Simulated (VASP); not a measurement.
A run of VASP 6.6.1 is set up as follows.

The input INCAR:

```
SYSTEM = LiGe16
PREC     = Accurate       ! precision mode
ENCUT    = 520            ! plane-wave cutoff, eV
EDIFF    = 1E-7           ! SCF threshold, eV
ISMEAR   = -1             ! smearing method
SIGMA    = 0.05           ! smearing width, eV
LREAL    = Auto         
LASPH    = .TRUE.         ! aspherical terms in the spheres
NELM     = 80             ! most SCF steps
ALGO     = Normal         ! electronic algorithm
ISIF     = 2              ! what is computed and relaxed
LWAVE    = .FALSE.        ! write WAVECAR
LCHARG   = .FALSE.        ! write CHGCAR
GGA      = PE             ! functional
IVDW     = 12             ! dispersion correction
NBANDS   = 128            ! bands
```

Contents of KPOINTS:

```
regular mesh
0
G
  2 2 2
  0 0 0
```

The input POSCAR:

```
LiGe16
1.0
    0.0000000000      5.6600000000      5.6600000000
    5.6600000000      0.0000000000      5.6600000000
    5.6600000000      5.6600000000      0.0000000000
Ge Li
16 1
Direct
    0.1135159011      0.1022968198      0.0648409894
    0.3557597173      0.3565547703     -0.2935865724
   -0.1142049470     -0.0584452297      0.4351943463
    0.3804681979      0.1157862191      0.5482950530
   -0.1016696113      0.4595848057     -0.0292137809
    0.3315989399      0.6524823322      0.1569522968
   -0.0222703180      0.2417932862      0.7405212014
   -0.1664840989      0.8363250883      0.2030918728
   -0.4156713781     -0.0977561837      0.8209893993
    0.4488604240     -0.2306978799      0.3351148410
    0.6674823322      0.2726590106      0.3910512367
    1.1492579505     -0.1463957597      0.7758657244
    0.5970759717      0.2525353357      0.1163869258
    1.1274911661      1.0433568905     -0.5676325088
    0.1168374558      0.5752650177      0.5453533569
    0.5388162544      0.6058303887      0.7308833922
    0.1197526502      0.5310247350      1.0386395760
```

Potentials or basis: VASP PAW PBE potentials, release 64 (Ge_d, Li_sv).

The run is started by

```bash
$ cat potpaw_PBE.64/Ge_d/POTCAR potpaw_PBE.64/Li_sv/POTCAR > POTCAR
$ mpirun -np 1 vasp_std > vasp.out
```

**Question.** Predict the largest force.

**Answer.** 3.032 eV/Å.

**Question.** Predict the dispersion energy per atom.

**Answer.** -0.308 eV.

Forces on the atoms (eV/Å):
```
Ge  -1.457  0.732 -0.021
Ge   0.416  2.674  0.747
Ge  -1.553  0.767 -1.873
Ge  -0.343 -0.261 -0.646
Ge   0.849 -1.259 -0.411
Ge  -0.503 -0.395  0.263
Ge   0.489 -0.549 -0.017
Ge   0.056 -0.176  0.134
Ge  -0.081  0.555 -0.390
Ge  -0.750  0.476  0.343
Ge   1.872 -1.583  1.784
Ge   0.425  0.583 -0.559
Ge  -0.028 -0.459  0.087
Ge   0.281 -0.415  1.303
Ge   0.214 -1.899 -0.594
Ge   0.161  0.262  0.076
Li  -0.049  0.947 -0.227
```

Caveat: the k points lie up to 0.48 Å⁻¹ apart, too coarse for converged energies and pressures of a metal; the atoms stand as in a frame of molecular dynamics; an odd number of electrons without spin polarisation forces a metal; a magnetic or distorted state may lie lower.

Run time: the PBE+D3(BJ) single point behind this (17 atoms in its input) needed 11 min (wall time) on one MPI rank of Intel Xeon Platinum 8488C (Sapphire Rapids). The host was shared, so the time is rough.
